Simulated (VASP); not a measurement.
Set up this calculation in VASP 6.6.1, as the native input.

| Quantity | Value |
| --- | --- |
| Task | single point |
| Functional | PBE |
| Potentials or basis | VASP PAW PBE potentials, release 64 (Hg, S) |
| Cutoff | 500 eV |
| k mesh | 5 × 5 × 2 |
| Occupations | gaussian, width 0.01 eV |
| Spin | no spin polarisation |
| Dipole correction | no |
| Further INCAR settings | ALGO = Normal; EDIFF = 1e-06; NBANDS = 36 |

The structure of HgS lies in POSCAR:

```
HgS
1.0
    4.2527101794      0.0000000000      0.0000000000
   -2.1263550897      3.6829547438      0.0000000000
    0.0000000000      0.0000000000      9.7427589538
Hg S
3 3
Direct
    0.7198000000      0.0000000000      0.6666666667
    0.0000000000      0.7198000000      0.3333333333
    0.2802000000      0.2802000000      0.0000000000
    0.4889000000      0.0000000000      0.1666666667
    0.0000000000      0.4889000000      0.8333333333
    0.5111000000      0.5111000000      0.5000000000
```

The input as run:

INCAR

```
ALGO = Normal
EDIFF = 1E-6
ENCUT = 500
GGA = PE
GGA_COMPAT = F
ISIF = 2
ISMEAR = 0
LASPH = T
LCHARG = F
LREAL = F
LWAVE = F
NBANDS = 36
NELM = 120
PREC = Accurate
SIGMA = 0.01
```

KPOINTS

```
k-points
0
Gamma
  5 5 2
```

Potentials or basis: VASP PAW PBE potentials, release 64 (Hg, S).

Launch:

```bash
$ cat potpaw_PBE.64/Hg/POTCAR potpaw_PBE.64/S/POTCAR > POTCAR
$ mpirun -np 1 vasp_std > vasp.out
```

Results of the run:

The pressure is -0.3 GPa. The largest force is 0.203 eV/Å and the band gap on the k mesh is 1.23 eV.

Caveat: spin-orbit coupling is left out, which moves the levels of the heavy elements.

Wall time 37 s on 1 thread of Intel(R) Xeon(R) Platinum 8124M CPU @ 3.00GHz (Skylake/Cascade Lake), with other jobs on the host, peak memory 0.26 GiB.
